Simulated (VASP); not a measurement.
# I (P6_3/mmc) in VASP: further runs

The runs below take I through single point, with LDA.

All numbers are computed with VASP 6.6.1; they aren't measurements. Logs are shortened: lines on timing, memory, paths and dates and some standing lists are left out, and cuts for length are marked.

## 1. The cell of the first run

The structure is hexagonal, space group P6_3/mmc (No. 194). Conventional cell: a = 2.727 Å, b = 2.727 Å, c = 4.663 Å, α = 90.00°, β = 90.00°, γ = 120.00°. I (site symmetry -6m2) has 12 I at 2.73 to 2.81 Å within 3.6 Å.

## 2. Single point, LDA (15.01 Å³/atom)

Input file POSCAR:

```
I
1.0
    2.7267857194      0.0000000000      0.0000000000
   -1.3633928597      2.3614657037      0.0000000000
    0.0000000000      0.0000000000      4.6629891235
I
2
Direct
    0.3333333333      0.6666666667      0.2500000000
    0.6666666667      0.3333333333      0.7500000000
```

Input file INCAR.step1:

```
PREC = Accurate
ENCUT = 520
EDIFF = 1E-6
ISMEAR = -1
SIGMA = 0.08
LREAL = False
LASPH = True
NELM = 80
ALGO = Normal
ISIF = 2
LWAVE = False
LCHARG = True
NBANDS = 14
```

Input file KPOINTS.step1:

```
Automatic mesh
0
Gamma
  12 12 7
```

Input file INCAR.step2:

```
PREC = Accurate
ENCUT = 520
EDIFF = 1E-6
ISMEAR = -5
SIGMA = 0.08
LREAL = False
LASPH = True
NELM = 80
ALGO = Normal
ISIF = 2
LWAVE = False
LCHARG = False
LORBIT = 10
NEDOS = 2001
ICHARG = 11
```

Input file KPOINTS.step2:

```
Automatic mesh
0
Gamma
  18 18 11
```

Potentials or basis: VASP PAW LDA potentials, release 64 (I).

Run with:

```bash
cat potpaw_LDA.64/I/POTCAR > POTCAR
cp INCAR.step1 INCAR
cp KPOINTS.step1 KPOINTS
mpirun -np 1 vasp_std > vasp.out
cp INCAR.step2 INCAR
cp KPOINTS.step2 KPOINTS
mpirun -np 1 vasp_std > vasp.out
```

OUTCAR:

```text
PREC = Accurate
   ENCUT = 520
   EDIFF = 1E-6
   ISMEAR = -5
   LREAL = False
   LASPH = True
   NELM = 80
   ISIF = 2
   LORBIT = 10
   ICHARG = 11

 ion  position               nearest neighbor table
   1  0.333  0.667  0.250-   2 2.81   2 2.81   2 2.81   2 2.81   2 2.81   2 2.81
   2  0.667  0.333  0.750-   1 2.81   1 2.81   1 2.81   1 2.81   1 2.81   1 2.81

  LATTYP: Found a hexagonal cell.
 ALAT       =     2.7267857194
 C/A-ratio  =     1.7100680447

  Lattice vectors:

 A1 = (   2.7267857194,   0.0000000000,   0.0000000000)
 A2 = (  -1.3633928597,   2.3614657037,   0.0000000000)
 A3 = (   0.0000000000,   0.0000000000,   4.6629891235)

Analysis of symmetry for initial positions (statically):
=====================================================================
 Subroutine PRICEL returns:
 Original cell was already a primitive cell.

 Routine SETGRP: Setting up the symmetry group for a
 hexagonal supercell.

 Subroutine GETGRP returns: Found 24 space group operations
 (whereof 12 operations were pure point group operations)
 out of a pool of 24 trial point group operations.

The static configuration has the point symmetry D_3d.
 The point group associated with its full space group is D_6h.

Analysis of symmetry for dynamics (positions and initial velocities):
=====================================================================
 Subroutine PRICEL returns:
 Original cell was already a primitive cell.

 Routine SETGRP: Setting up the symmetry group for a
 hexagonal supercell.

 Subroutine GETGRP returns: Found 24 space group operations
 (whereof 12 operations were pure point group operations)
 out of a pool of 24 trial point group operations.

The dynamic configuration has the point symmetry D_3d.
 The point group associated with its full space group is D_6h.

 Subroutine INISYM returns: Found 24 space group operations
 (whereof 12 operations are pure point group operations),
 and found     1 'primitive' translations

----------------------------------------------------------------------------------------

                                     Primitive cell

  volume of cell :      30.0260

  direct lattice vectors                    reciprocal lattice vectors
     2.726785719  0.000000000  0.000000000     0.366732154  0.211732908  0.000000000
    -1.363392860  2.361465704  0.000000000     0.000000000  0.423465816  0.000000000
     0.000000000  0.000000000  4.662989124     0.000000000  0.000000000  0.214454714

  length of vectors
     2.726785719  2.726785719  4.662989124     0.423465816  0.423465816  0.214454714

  position of ions in fractional coordinates (direct lattice)
     0.333333333  0.666666667  0.250000000
     0.666666667  0.333333333  0.750000000

  ion indices of the primitive-cell ions
   primitive index   ion index
                 1           1
                 2           2

----------------------------------------------------------------------------------------

 KPOINTS: Automatic mesh

Automatic generation of k-mesh.
 Grid dimensions read from file:
 generate k-points for:   18   18   11

 Generating k-lattice:

  Cartesian coordinates                     Fractional coordinates (reciprocal lattice)
     0.020374009  0.011762939  0.000000000     0.055555556  0.000000000  0.000000000
     0.000000000  0.023525879  0.000000000     0.000000000  0.055555556  0.000000000
     0.000000000  0.000000000  0.019495883     0.000000000  0.000000000  0.090909091

  Length of vectors
     0.023525879  0.023525879  0.019495883

  Shift w.r.t. Gamma in fractional coordinates (k-lattice)
     0.000000000  0.000000000  0.000000000

 TETIRR: Found   3464 inequivalent tetrahedra from    21384

 Subroutine IBZKPT returns following result:
 ===========================================

 Found    222 irreducible k-points:

 Following reciprocal coordinates:
            Coordinates               Weight
  0.000000  0.000000  0.000000      1.000000
  0.055556  0.000000  0.000000      6.000000
  0.111111  0.000000  0.000000      6.000000
  0.166667  0.000000  0.000000      6.000000
  0.222222  0.000000  0.000000      6.000000
  0.277778  0.000000  0.000000      6.000000
[... 16 lines left out ...]
  0.333333  0.111111  0.000000     12.000000
  0.388889  0.111111  0.000000     12.000000
 [... further k-points ...]
   k-points           NKPTS =    222   k-points in BZ     NKDIM =    222   number of bands    NBANDS=     11
   number of dos      NEDOS =   2001   number of ions     NIONS =      2
   total plane-waves  NPLWV =  14400
   dimension x,y,z NGX =    20 NGY =   20 NGZ =   36
   dimension x,y,z NGXF=    40 NGYF=   40 NGZF=   72
   ions per type =               2
   NGX,Y,Z   is equivalent  to a cutoff of  12.19, 12.19, 12.83 a.u.
   NGXF,Y,Z  is equivalent  to a cutoff of  24.39, 24.39, 25.67 a.u.
 SYSTEM =  unknown system
   PREC   = accura    normal or accurate (medium, high low for compatibility)
   ISTART =      0    job   : 0-new  1-cont  2-samecut
   ICHARG =     11    charge: 1-file 2-atom 10-const
   ISPIN  =      1    spin polarized calculation?
   LNONCOLLINEAR =      F non collinear calculations
   LSORBIT =      F    spin-orbit coupling
   LASPH  =      T    aspherical Exc in radial PAW
   ENCUT  =  520.0 eV  38.22 Ry    6.18 a.u.   5.07  5.07  8.67*2*pi/ulx,y,z
   NELM   =     80;   NELMIN=  2; NELMDL=  0     # of ELM steps
   EDIFF  = 0.1E-05   stopping-criterion for ELM
   LREAL  =      F    real-space projection
   EDIFFG = 0.1E-04   stopping-criterion for IOM
   NSW    =      0    number of steps for IOM
   IBRION =     -1    ionic relax: 0-MD 1-quasi-New 2-CG
   NFREE  =      0    steps in history (QN), initial steepest desc. (CG)
   ISIF   =      2    stress and relaxation
   ISYM   =      2    0-nonsym 1-usesym 2-fastsym
   POTIM  = 0.5000    time-step for ionic-motion
   TEBEG  =    0.0;   TEEND  =   0.0 temperature during run
   PSTRESS=    0.0 pullay stress
   NELECT =      14.0000    total number of electrons
   NUPDOWN=      -1.0000    fix difference up-down
   EMIN   =  10.00;   EMAX   =-10.00  energy-range for DOS
   EFERMI =   0.00;   METHOD = LEGACY
   ISMEAR =    -5;   SIGMA  =   0.08  broadening in eV -4-tet -1-fermi 0-gaus
   EFERMI_NEDOS =   21; number of points for ismear=-14 and -15
   IALGO  =     38    algorithm
   IMIX   =      4    mixing-type and parameters
     AMIX     =   0.40;   BMIX     =  1.00
     AMIX_MAG =   1.60;   BMIX_MAG =  1.00
  volume/ion in A,a.u.               =      15.01       101.31
  Fermi-wavevector in a.u.,A,eV,Ry     =   1.269458  2.398929 21.926125  1.611525
  Thomas-Fermi vector in A             =   2.402499
   LORBIT       =     10    0 simple, 1 ext, 2 COOP (PROOUT), +10 PAW based schemes
   GGA     = CA    functional components
   LHFCALC =     F    Hartree Fock is set to
   AEXX    =    0.0000 exact exchange contribution
   IVDW    =     0    specifies the selected vdW correction
   LEPSILON=     F    determine dielectric tensor
   LRPA    =     F    only Hartree local field effects (RPA)
 non-spin polarized calculation
 Fermi weights with tetrahedron method with Bloechl corrections
  energy-cutoff  :      520.00
  volume of cell :       30.03
 maximum number of plane-waves:       829

 number of electron      14.0000000 magnetization

 Free energy of the ion-electron system (eV)
  ---------------------------------------------------
  ext. energy  EPLUGINS =         0.00000000
  ---------------------------------------------------
  free energy    TOTEN  =         4.89897413 eV

  energy without entropy =        4.89897413  energy(sigma->0) =        4.89897413

 E-fermi :  20.1785     XC(G=0): -13.3388

 val. band max:       20.3441252052   @ k =   0.1667   0.0000   0.0000
 cond. band min:      20.0571771897   @ k =   0.1667   0.1667   0.0909
 fundamental gap:     -0.2869480155
 Fermi energy:        20.1785478398

 k-point     1 :       0.0000    0.0000    0.0000
  band No.  band energies     occupation
      1      -2.7418      2.00000
      2       3.0357      2.00000
      3       6.7603      2.00000
      4      22.7706      0.00000
      5      22.7706      0.00000
      6      23.8213      0.00000
      7      25.2746      0.00000
      8      25.2746      0.00000
      9      27.5923      0.00000
     10      28.0932      0.00000
     11      29.8125      0.00000

 k-point     2 :       0.0556    0.0000    0.0000
  band No.  band energies     occupation
      1      -2.6537      2.00000
      2       3.1184      2.00000
      3       6.8507      2.00000
      4      21.7141     -0.14263
      5      22.3021      0.00000
      6      23.8361      0.00000
      7      24.7675      0.00000
      8      25.4867      0.00000
      9      27.6949      0.00000
     10      28.4004      0.00000
     11      29.3858      0.00000

 k-point     3 :       0.1111    0.0000    0.0000
  band No.  band energies     occupation
      1      -2.3897      2.00000
      2       3.3665      2.00000
      3       7.1209      2.00000
      4      19.5812      1.75879
      5      21.3567     -0.16122
      6      23.6160      0.00000
      7      23.8090      0.00000
      8      25.5167      0.00000
      9      26.4461      0.00000
     10      28.8169      0.00000
     11      29.0777      0.00000
[... 267 lines left out ...]
 k-point    23 :       0.3333    0.1111    0.0000
  band No.  band energies     occupation
      1       1.7831      2.00000
      2       6.7572      2.00000
      3       9.3481      2.00000
      4      11.1657      2.00000
      5      13.7205      2.00000
      6      15.4797      2.00000
      7      17.6583      2.00000
      8      20.1954      1.04733
      9      24.3496      0.00000
     10      25.3766      0.00000
     11      30.1122      0.00000

 k-point    24 :       0.3889    0.1111    0.0000
  band No.  band energies     occupation
      1       2.9924      2.00000
      2       6.2237      2.00000
      3       9.3797      2.00000
      4      12.1899      2.00000
      5      12.2174      2.00000
      6      14.9707      2.00000
      7      16.2905      2.00000
      8      19.9078      1.53206
      9      24.0971      0.00000
     10      25.1881      0.00000
     11      31.0293      0.00000

 [... further k-points ...]

------------------------ aborting loop because EDIFF is reached ----------------------------------------

  FORCE on cell =-STRESS in cart. coord.  units (eV):
  Direction    XX          YY          ZZ          XY          YZ          ZX
  --------------------------------------------------------------------------------------
  -------------------------------------------------------------------------------------
  Total       30.3903940     30.3903940     30.2579501      0.0000000      0.0000000      0.0000000
  in kB     1621.6228592   1621.6228593   1614.5556887      0.0000000      0.0000000      0.0000000
  external PRESSURE =    1619.2671358 kB  Pullay stress =       0.0000000 kB

 VOLUME and BASIS-vectors are now :
 -----------------------------------------------------------------------------
  energy-cutoff  :      520.00
  volume of cell :       30.03
      direct lattice vectors                 reciprocal lattice vectors
     2.726785719  0.000000000  0.000000000     0.366732154  0.211732908  0.000000000
    -1.363392860  2.361465704  0.000000000     0.000000000  0.423465816  0.000000000
     0.000000000  0.000000000  4.662989124     0.000000000  0.000000000  0.214454714

 POSITION                                       TOTAL-FORCE (eV/Angst)
 -----------------------------------------------------------------------------------
     -0.00000      1.57431      1.16575         0.000000      0.000000      0.000000
      1.36339      0.78716      3.49724        -0.000000     -0.000000      0.000000
 -----------------------------------------------------------------------------------
    total drift:                               -0.000000      0.000000      0.000000

  FREE ENERGIE OF THE ION-ELECTRON SYSTEM (eV)
  ---------------------------------------------------
  free  energy   TOTEN  =         4.8989741283 eV

  energy  without entropy=        4.8989741283  energy(sigma->0) =        4.89897413

 total charge

# of ion       s       p       d       tot
------------------------------------------
    1        1.604   2.810   0.326   4.740
    2        1.604   2.810   0.326   4.740
--------------------------------------------------
tot          3.208   5.620   0.652   9.480
```

It took 22 s on 1 thread of AMD EPYC 9R45 (Zen 5), shared host; peak memory 0.15 GiB.

Results:

* Valence electrons inside the program's atomic spheres: I 4.74

Caveat: spin-orbit coupling is left out, which moves the levels of the heavy elements.

## 3. Single point, LDA (17.35 Å³/atom)

This run uses another cell than the first one, of 17.35 Å³/atom.

Input file POSCAR:

```
I
1.0
    2.8607730976      0.0000000000      0.0000000000
   -1.4303865488      2.4775021770      0.0000000000
    0.0000000000      0.0000000000      4.8954252990
I
2
Direct
    0.3333333333      0.6666666667      0.2500000000
    0.6666666667      0.3333333333      0.7500000000
```

Input file INCAR.step1:

```
PREC = Accurate
ENCUT = 520
EDIFF = 1E-7
ISMEAR = -1
SIGMA = 0.08
LREAL = F
LASPH = T
NELM = 100
ALGO = Normal
ISIF = 2
LWAVE = F
LCHARG = T
NBANDS = 14
```

Input file KPOINTS.step1:

```
regular mesh
0
Gamma
  12 12 7
```

Input file INCAR.step2:

```
PREC = Accurate
ENCUT = 520
EDIFF = 1E-7
ISMEAR = -5
SIGMA = 0.08
LREAL = F
LASPH = T
NELM = 100
ALGO = Normal
ISIF = 2
LWAVE = F
LCHARG = F
LORBIT = 11
NBANDS = 14
NEDOS = 1001
ICHARG = 11
```

Input file KPOINTS.step2:

```
regular mesh
0
Gamma
  18 18 11
```

Potentials or basis: VASP PAW LDA potentials, release 64 (I).

Run with:

```bash
cat potpaw_LDA.64/I/POTCAR > POTCAR
cp INCAR.step1 INCAR
cp KPOINTS.step1 KPOINTS
mpirun -np 1 vasp_std > vasp.out
cp INCAR.step2 INCAR
cp KPOINTS.step2 KPOINTS
mpirun -np 1 vasp_std > vasp.out
```

OUTCAR:

```text
PREC = Accurate
   ENCUT = 520
   EDIFF = 1E-7
   ISMEAR = -5
   LREAL = F
   LASPH = T
   NELM = 100
   ISIF = 2
   LORBIT = 11
   ICHARG = 11

 ion  position               nearest neighbor table
   1  0.333  0.667  0.250-   2 2.95   2 2.95   2 2.95   2 2.95   2 2.95   2 2.95
   2  0.667  0.333  0.750-   1 2.95   1 2.95   1 2.95   1 2.95   1 2.95   1 2.95

  LATTYP: Found a hexagonal cell.
[... 609 lines left out ...]
  -------------------------------------------------------------------------------------
  Total       20.0790111     20.0790111     20.2568174      0.0000000      0.0000000      0.0000000
  in kB      927.1820546    927.1820546    935.3925580      0.0000000      0.0000000      0.0000000
  external PRESSURE =     929.9188891 kB  Pullay stress =       0.0000000 kB

 VOLUME and BASIS-vectors are now :
 -----------------------------------------------------------------------------
  energy-cutoff  :      520.00
  volume of cell :       34.70
      direct lattice vectors                 reciprocal lattice vectors
     2.860773098  0.000000000  0.000000000     0.349555860  0.201816170  0.000000000
    -1.430386549  2.477502177  0.000000000     0.000000000  0.403632340  0.000000000
     0.000000000  0.000000000  4.895425299     0.000000000  0.000000000  0.204272344

 POSITION                                       TOTAL-FORCE (eV/Angst)
 -----------------------------------------------------------------------------------
     -0.00000      1.65167      1.22386        -0.000000      0.000000      0.000000
      1.43039      0.82583      3.67157         0.000000     -0.000000      0.000000
 -----------------------------------------------------------------------------------
    total drift:                               -0.000000      0.000000      0.000000

  FREE ENERGIE OF THE ION-ELECTRON SYSTEM (eV)
  ---------------------------------------------------
  free  energy   TOTEN  =         1.2884840341 eV

  energy  without entropy=        1.2884840341  energy(sigma->0) =        1.28848403

 total charge

# of ion       s       p       d       tot
------------------------------------------
    1        1.590   2.737   0.216   4.544
    2        1.590   2.737   0.216   4.544
--------------------------------------------------
tot          3.181   5.474   0.433   9.087
```

OUTCAR.step1:

```text
PREC = Accurate
   ENCUT = 520
   EDIFF = 1E-7
   ISMEAR = -1
   LREAL = F
[... 632 lines left out ...]
     -0.00000      1.65167      1.22386         0.000000      0.000000      0.000000
      1.43039      0.82583      3.67157        -0.000000      0.000000      0.000000
 -----------------------------------------------------------------------------------
    total drift:                               -0.000000      0.000000      0.000000

  FREE ENERGIE OF THE ION-ELECTRON SYSTEM (eV)
  ---------------------------------------------------
  free  energy   TOTEN  =         1.2862914511 eV

  energy  without entropy=        1.3120508517  energy(sigma->0) =        1.29917115
```

OSZICAR.step1:

```text
N       E                     dE             d eps       ncg     rms          rms(c)
DAV:   1     0.698241452633E+02    0.69824E+02   -0.60871E+03  2128   0.885E+02
DAV:   2     0.438871774275E+01   -0.65435E+02   -0.60479E+02  2944   0.152E+02
DAV:   3     0.127627806399E+01   -0.31124E+01   -0.30900E+01  2856   0.354E+01
DAV:   4     0.124924862290E+01   -0.27029E-01   -0.27026E-01  2604   0.414E+00
DAV:   5     0.124892528712E+01   -0.32334E-03   -0.32333E-03  2818   0.473E-01    0.247E+01
DAV:   6     0.127476440319E+01    0.25839E-01   -0.68757E-03  2598   0.472E-01    0.150E+01
DAV:   7     0.128600968867E+01    0.11245E-01   -0.11489E-02  2586   0.606E-01    0.226E-01
DAV:   8     0.128628098898E+01    0.27130E-03   -0.52110E-04  2614   0.147E-01    0.603E-02
DAV:   9     0.128629135812E+01    0.10369E-04   -0.58733E-05  2748   0.409E-02    0.458E-02
DAV:  10     0.128629144831E+01    0.90193E-07   -0.24227E-06  2626   0.103E-02    0.894E-03
DAV:  11     0.128629145108E+01    0.27646E-08   -0.21270E-07  2434   0.291E-03
   1 F= 0.12862915E+01 E0= 0.12991712E+01  d E =-.257594E-01
```

Wall time 37 s (1 thread of AMD EPYC 9R45 (Zen 5), shared host); peak memory 0.18 GiB.

What came out:

| Property | Result |
| --- | --- |
| Valence electrons inside the program's atomic spheres | I 4.54 |

Caveat: spin-orbit coupling is left out, which moves the levels of the heavy elements.
